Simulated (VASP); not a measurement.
# Te (I4_1/amd) in VASP: single point with PBE

Aim: the single point of Te with PBE.

Everything below comes from runs of VASP 6.6.1. Logs are shortened: lines on timing, memory, paths and dates and some standing lists are left out, and cuts for length are marked.

## Step 1: The cell of the first run

It takes space group I4_1/amd (No. 141, tetragonal). The conventional cell has a = 5.442 Å, b = 5.442 Å, c = 2.838 Å, α = 90.00°, β = 90.00°, γ = 90.00°. Te (site symmetry -4m2) has 10 Te at 2.81 to 3.45 Å within 3.7 Å.

## Step 2: Single point, PBE

Input file INCAR:

```
PREC = Accurate
ENCUT = 520
EDIFF = 1E-6
ISMEAR = -1
SIGMA = 0.1
LREAL = F
LASPH = T
NELM = 80
ALGO = Normal
ISIF = 2
LWAVE = F
LCHARG = F
GGA = PE
NBANDS = 13
```

Input file KPOINTS:

```
Automatic mesh
0
Gamma
  15 15 15
```

Input file POSCAR:

```
Te
1.0
   -2.7209358016      2.7209358016      1.4191278161
    2.7209358016     -2.7209358016      1.4191278161
    2.7209358016      2.7209358016     -1.4191278161
Te
2
Direct
   -0.3750000000     -0.1250000000     -0.2500000000
    0.3750000000      0.1250000000      0.2500000000
```

Potentials or basis: VASP PAW PBE potentials, release 64 (Te).

On the command line:

```
$ cat potpaw_PBE.64/Te/POTCAR > POTCAR
$ mpirun -np 1 vasp_std > vasp.out
```

OUTCAR:

```text
PREC = Accurate
   ENCUT = 520
   EDIFF = 1E-6
   ISMEAR = -1
   LREAL = F
   LASPH = T
   NELM = 80
   ISIF = 2
   GGA = PE

 ion  position               nearest neighbor table
   1  0.625  0.875  0.750-   2 2.81   2 2.81   2 2.81   2 2.81   2 3.45   2 3.45   2 3.45   2 3.45

   2  0.375  0.125  0.250-   1 2.81   1 2.81   1 2.81   1 2.81   1 3.45   1 3.45   1 3.45   1 3.45

  LATTYP: Found a body centered tetragonal cell.
 ALAT       =     5.4418716032
 C/A-ratio  =     0.5215587282

  Lattice vectors:

 A1 = (  -2.7209358016,   2.7209358016,   1.4191278161)
 A2 = (   2.7209358016,  -2.7209358016,   1.4191278161)
 A3 = (   2.7209358016,   2.7209358016,  -1.4191278161)

Analysis of symmetry for initial positions (statically):
=====================================================================
 Subroutine PRICEL returns:
 Original cell was already a primitive cell.

 Routine SETGRP: Setting up the symmetry group for a
 body centered tetragonal supercell.

 Subroutine GETGRP returns: Found 16 space group operations
 (whereof  4 operations were pure point group operations)
 out of a pool of 16 trial point group operations.

The static configuration has the point symmetry C_2h.
 The point group associated with its full space group is D_4h.

Analysis of symmetry for dynamics (positions and initial velocities):
=====================================================================
 Subroutine PRICEL returns:
 Original cell was already a primitive cell.

 Routine SETGRP: Setting up the symmetry group for a
 body centered tetragonal supercell.

 Subroutine GETGRP returns: Found 16 space group operations
 (whereof  4 operations were pure point group operations)
 out of a pool of 16 trial point group operations.

The dynamic configuration has the point symmetry C_2h.
 The point group associated with its full space group is D_4h.

 Subroutine INISYM returns: Found 16 space group operations
 (whereof  4 operations are pure point group operations),
 and found     1 'primitive' translations

----------------------------------------------------------------------------------------

                                     Primitive cell

  volume of cell :      42.0260

  direct lattice vectors                    reciprocal lattice vectors
    -2.720935802  2.720935802  1.419127816     0.000000000  0.183760308  0.352329082
     2.720935802 -2.720935802  1.419127816     0.183760308  0.000000000  0.352329082
     2.720935802  2.720935802 -1.419127816     0.183760308  0.183760308  0.000000000

  length of vectors
     4.101329910  4.101329910  4.101329910     0.397370900  0.397370900  0.259876319

  position of ions in fractional coordinates (direct lattice)
     0.625000000  0.875000000  0.750000000
     0.375000000  0.125000000  0.250000000

  ion indices of the primitive-cell ions
   primitive index   ion index
                 1           1
                 2           2

----------------------------------------------------------------------------------------

 KPOINTS: Automatic mesh

Automatic generation of k-mesh.
 Grid dimensions read from file:
 generate k-points for:   15   15   15

 Generating k-lattice:

  Cartesian coordinates                     Fractional coordinates (reciprocal lattice)
     0.000000000  0.012250687  0.023488605     0.066666667  0.000000000  0.000000000
     0.012250687  0.000000000  0.023488605     0.000000000  0.066666667  0.000000000
     0.012250687  0.012250687  0.000000000     0.000000000  0.000000000  0.066666667

  Length of vectors
     0.026491393  0.026491393  0.017325088

  Shift w.r.t. Gamma in fractional coordinates (k-lattice)
     0.000000000  0.000000000  0.000000000

 Subroutine IBZKPT returns following result:
 ===========================================

 Found    288 irreducible k-points:

 Following reciprocal coordinates:
            Coordinates               Weight
  0.000000  0.000000  0.000000      1.000000
  0.066667 -0.000000  0.000000      8.000000
  0.133333  0.000000  0.000000      8.000000
  0.200000  0.000000 -0.000000      8.000000
  0.266667  0.000000  0.000000      8.000000
  0.333333  0.000000 -0.000000      8.000000
[... 16 lines left out ...]
  0.133333  0.133333  0.000000      8.000000
  0.200000  0.133333  0.000000     16.000000
 [... further k-points ...]
   k-points           NKPTS =    288   k-points in BZ     NKDIM =    288   number of bands    NBANDS=     13
   number of dos      NEDOS =    301   number of ions     NIONS =      2
   total plane-waves  NPLWV =  32768
   dimension x,y,z NGX =    32 NGY =   32 NGZ =   32
   dimension x,y,z NGXF=    64 NGYF=   64 NGZF=   64
   ions per type =               2
   NGX,Y,Z   is equivalent  to a cutoff of  12.97, 12.97, 12.97 a.u.
   NGXF,Y,Z  is equivalent  to a cutoff of  25.94, 25.94, 25.94 a.u.
 SYSTEM =  unknown system
   PREC   = accura    normal or accurate (medium, high low for compatibility)
   ISTART =      0    job   : 0-new  1-cont  2-samecut
   ICHARG =      2    charge: 1-file 2-atom 10-const
   ISPIN  =      1    spin polarized calculation?
   LNONCOLLINEAR =      F non collinear calculations
   LSORBIT =      F    spin-orbit coupling
   LASPH  =      T    aspherical Exc in radial PAW
   ENCUT  =  520.0 eV  38.22 Ry    6.18 a.u.   7.63  7.63  7.63*2*pi/ulx,y,z
   NELM   =     80;   NELMIN=  2; NELMDL= -5     # of ELM steps
   EDIFF  = 0.1E-05   stopping-criterion for ELM
   LREAL  =      F    real-space projection
   EDIFFG = 0.1E-04   stopping-criterion for IOM
   NSW    =      0    number of steps for IOM
   IBRION =     -1    ionic relax: 0-MD 1-quasi-New 2-CG
   NFREE  =      0    steps in history (QN), initial steepest desc. (CG)
   ISIF   =      2    stress and relaxation
   ISYM   =      2    0-nonsym 1-usesym 2-fastsym
   POTIM  = 0.5000    time-step for ionic-motion
   TEBEG  =    0.0;   TEEND  =   0.0 temperature during run
   PSTRESS=    0.0 pullay stress
   NELECT =      12.0000    total number of electrons
   NUPDOWN=      -1.0000    fix difference up-down
   EMIN   =  10.00;   EMAX   =-10.00  energy-range for DOS
   EFERMI =   0.00;   METHOD = LEGACY
   ISMEAR =    -1;   SIGMA  =   0.10  broadening in eV -4-tet -1-fermi 0-gaus
   EFERMI_NEDOS =   21; number of points for ismear=-14 and -15
   IALGO  =     38    algorithm
   IMIX   =      4    mixing-type and parameters
     AMIX     =   0.40;   BMIX     =  1.00
     AMIX_MAG =   1.60;   BMIX_MAG =  1.00
  volume/ion in A,a.u.               =      21.01       141.80
  Fermi-wavevector in a.u.,A,eV,Ry     =   1.078026  2.037174 15.811874  1.162140
  Thomas-Fermi vector in A             =   2.213954
   LORBIT       =      0    0 simple, 1 ext, 2 COOP (PROOUT), +10 PAW based schemes
   GGA     = PE    functional components
   LHFCALC =     F    Hartree Fock is set to
   AEXX    =    0.0000 exact exchange contribution
   IVDW    =     0    specifies the selected vdW correction
   LEPSILON=     F    determine dielectric tensor
   LRPA    =     F    only Hartree local field effects (RPA)
 non-spin polarized calculation
  energy-cutoff  :      520.00
  volume of cell :       42.03
 maximum number of plane-waves:      1151
   NGX = 15   NGY = 15   NGZ = 15

 number of electron      12.0000001 magnetization

 Free energy of the ion-electron system (eV)
  ---------------------------------------------------
  ext. energy  EPLUGINS =         0.00000000
  ---------------------------------------------------
  free energy    TOTEN  =        -3.46641744 eV

  energy without entropy =       -3.42455355  energy(sigma->0) =       -3.44548549

 E-fermi :  13.2740     XC(G=0): -11.3935

 val. band max:       13.2606205416   @ k =  -0.3333   0.3333   0.2667
 cond. band min:      13.2814899546   @ k =   0.2667   0.1333   0.0667
 fundamental gap:      0.0208694129
 Fermi energy:        13.2739503842

 k-point     1 :       0.0000    0.0000    0.0000
  band No.  band energies     occupation
      1      -4.3840      2.00000
      2       3.1726      2.00000
      3       6.4198      2.00000
      4       6.4198      2.00000
      5      13.1234      1.63678
      6      15.4366      0.00000
      7      15.4366      0.00000
      8      17.0405      0.00000
      9      17.2960      0.00000
     10      19.8563      0.00000
     11      20.8241      0.00000
     12      22.4852      0.00000
     13      23.4481      0.00000

 k-point     2 :       0.0667   -0.0000    0.0000
  band No.  band energies     occupation
      1      -4.2777      2.00000
      2       3.1167      2.00000
      3       6.4445      2.00000
      4       6.6789      2.00000
      5      13.2885      0.92762
      6      15.0779      0.00000
      7      15.4781      0.00000
      8      16.2528      0.00000
      9      16.3295      0.00000
     10      19.8995      0.00000
     11      21.2160      0.00000
     12      21.5439      0.00000
     13      21.7427      0.00000

 k-point     3 :       0.1333    0.0000    0.0000
  band No.  band energies     occupation
      1      -3.9590      2.00000
      2       3.0170      2.00000
      3       6.5248      2.00000
      4       7.3783      2.00000
      5      13.7671      0.01432
      6      13.8518      0.00617
      7      14.4603      0.00001
      8      14.9587      0.00000
      9      15.5362      0.00000
     10      19.6722      0.00000
     11      19.9731      0.00000
     12      20.6932      0.00000
     13      22.4029      0.00000
[... 305 lines left out ...]
 k-point    23 :       0.1333    0.1333    0.0000
  band No.  band energies     occupation
      1      -2.8713      2.00000
      2       3.4912      2.00000
      3       7.6596      2.00000
      4       8.2069      2.00000
      5      10.2684      2.00000
      6      10.4945      2.00000
      7      14.2797      0.00009
      8      14.3833      0.00003
      9      15.1527      0.00000
     10      17.7230      0.00000
     11      18.1345      0.00000
     12      22.2269      0.00000
     13      23.6171      0.00000

 k-point    24 :       0.2000    0.1333    0.0000
  band No.  band energies     occupation
      1      -2.0308      2.00000
      2       3.6906      2.00000
      3       7.6313      2.00000
      4       8.4933      2.00000
      5       8.7646      2.00000
      6       9.5377      2.00000
      7      13.6299      0.05533
      8      13.7555      0.01608
      9      16.1407      0.00000
     10      17.3718      0.00000
     11      18.2307      0.00000
     12      23.2179      0.00000
     13      24.4366      0.00000

 [... further k-points ...]
[... 5 lines left out ...]
  --------------------------------------------------------------------------------------
  -------------------------------------------------------------------------------------
  Total       13.1632472     13.1632472     13.1741219      0.0000000      0.0000000      0.0000000
  in kB      501.8287359    501.8287359    502.2433168      0.0000000      0.0000000      0.0000000
  external PRESSURE =     501.9669295 kB  Pullay stress =       0.0000000 kB

 VOLUME and BASIS-vectors are now :
 -----------------------------------------------------------------------------
  energy-cutoff  :      520.00
  volume of cell :       42.03
      direct lattice vectors                 reciprocal lattice vectors
    -2.720935802  2.720935802  1.419127816     0.000000000  0.183760308  0.352329082
     2.720935802 -2.720935802  1.419127816     0.183760308  0.000000000  0.352329082
     2.720935802  2.720935802 -1.419127816     0.183760308  0.183760308  0.000000000

 POSITION                                       TOTAL-FORCE (eV/Angst)
 -----------------------------------------------------------------------------------
      2.72094      1.36047      1.06435        -0.000000      0.000000     -0.000000
     -0.00000      1.36047      0.35478         0.000000     -0.000000      0.000000
 -----------------------------------------------------------------------------------
    total drift:                                0.000000     -0.000000      0.000000

  FREE ENERGIE OF THE ION-ELECTRON SYSTEM (eV)
  ---------------------------------------------------
  free  energy   TOTEN  =        -3.4664174357 eV

  energy  without entropy=       -3.4245535516  energy(sigma->0) =       -3.44548549
```

Run time: 1.7 min. Hardware: 1 thread of Intel Xeon 6975P-C (Granite Rapids), shared host; peak memory 0.27 GiB.

What came out:

```
Free energy            : -3.4664 eV
Pressure               : 50.2 GPa
Band gap on the k mesh : zero (bands 6 and 7 overlap by 5.56 eV)
```

Levels at points of the mesh, in eV from the Fermi level:
| k point | band 4 | band 5 | band 6 | band 7 | band 8 | band 9 |
| --- | --- | --- | --- | --- | --- | --- |
| (0.00, 0.00, 0.00) | -6.85 | -0.15 | 2.16 | 2.16 | 3.77 | 4.02 |

Caveat: the cell stands under pressure; spin-orbit coupling is left out, which moves the levels of the heavy elements.

The gap in the log of VASP goes by the Fermi energy; the results here count the filled bands.